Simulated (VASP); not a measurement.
GaAs: single point with PBE

GaAs:

```
CELL_PARAMETERS angstrom
0.00000 2.87256 2.87256
2.87256 0.00000 2.87256
2.87256 2.87256 0.00000
ATOMIC_POSITIONS crystal
Ga 0.00000 0.00000 0.00000
As 0.75000 0.75000 0.75000
```

```json
{
  "Program": "VASP 6.6.1",
  "Task": "single point",
  "Functional": "PBE",
  "Potentials or basis": "VASP PAW PBE potentials, release 64 (Ga_d, As)",
  "Cutoff": "500 eV",
  "k mesh": "10 × 10 × 10",
  "Occupations": "gaussian, width 0.01 eV",
  "Spin": "no spin polarisation",
  "Dipole correction": "no",
  "Further INCAR settings": "ALGO = Normal; EDIFF = 1e-06; NBANDS = 16"
}
```

| Property | Result |
| --- | --- |
| Pressure | 0.1 GPa |
| Band gap on the k mesh | 0.16 eV |

Levels at points of the mesh, in eV from the valence-band top:
| k point | band 5 | band 6 | band 7 | band 8 | band 9 | band 10 | band 11 | band 12 | band 13 | band 14 |
| --- | --- | --- | --- | --- | --- | --- | --- | --- | --- | --- |
| (0.00, 0.00, 0.00) | -14.66 | -12.39 | 0.00 | 0.00 | 0.00 | 0.16 | 3.72 | 3.72 | 3.72 | 7.44 |
| (0.50, 0.00, 0.00) | -14.66 | -10.77 | -6.38 | -1.07 | -1.07 | 0.87 | 4.62 | 4.62 | 7.70 | 10.04 |
| (0.50, 0.50, 0.00) | -14.65 | -10.09 | -6.60 | -2.51 | -2.51 | 1.55 | 1.67 | 9.79 | 9.79 | 10.55 |

It took 45 s on 1 thread of Intel Xeon 8481C (shared host), peak memory 0.18 GiB.

Caveat: semilocal functionals underestimate gaps, and a narrow one can read as zero.
